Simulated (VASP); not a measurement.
## InAs: single point with r2SCAN

InAs:

```
CELL_PARAMETERS angstrom
0.00000 2.90889 2.90889
2.90889 0.00000 2.90889
2.90889 2.90889 0.00000
ATOMIC_POSITIONS crystal
In 0.00000 0.00000 0.00000
As 0.25000 0.25000 0.25000
```

This cell differs from its parent crystal: strain -4.8%.

```yaml
Program: VASP 6.6.1
Task: single point
Functional: r2SCAN
Potentials_or_basis: VASP PAW PBE potentials, release 64 (In_d, As)
Cutoff: 550 eV
k_mesh: 8 × 8 × 8
Occupations: gaussian, width 0.01 eV
Spin: no spin polarisation
Dipole_correction: no
Further_INCAR_settings: ALGO = Normal; EDIFF = 1e-06; NBANDS = 16
```

| Quantity | Value |
| --- | --- |
| Pressure | 11.9 GPa |
| Band gap on the k mesh | 0.89 eV |

Levels at points of the mesh, in eV from the valence-band top:
```
           k point  band 5  band 6  band 7  band 8  band 9  band 10  band 11  band 12  band 13  band 14
(0.00, 0.00, 0.00)  -14.93  -13.15    0.00    0.00    0.00     0.89     4.31     4.31     4.31     8.56
(0.50, 0.00, 0.00)  -14.92  -11.19   -6.56   -1.21   -1.21     1.62     5.09     5.09     7.41    10.38
(0.50, 0.50, 0.00)  -14.89  -10.49   -6.50   -2.83   -2.83     1.62     2.35    10.70    10.82    10.82
```

It took 110 s on 1 thread of Intel Xeon 8259CL, with other jobs on the host, peak memory 0.19 GiB.

Caveat: the cell differs from its parent crystal (strain -4.8%); the cell stands under pressure; the PAW data sets were made with another functional, which shifts forces and pressure a little; spin-orbit coupling is left out, which moves the levels of the heavy elements.
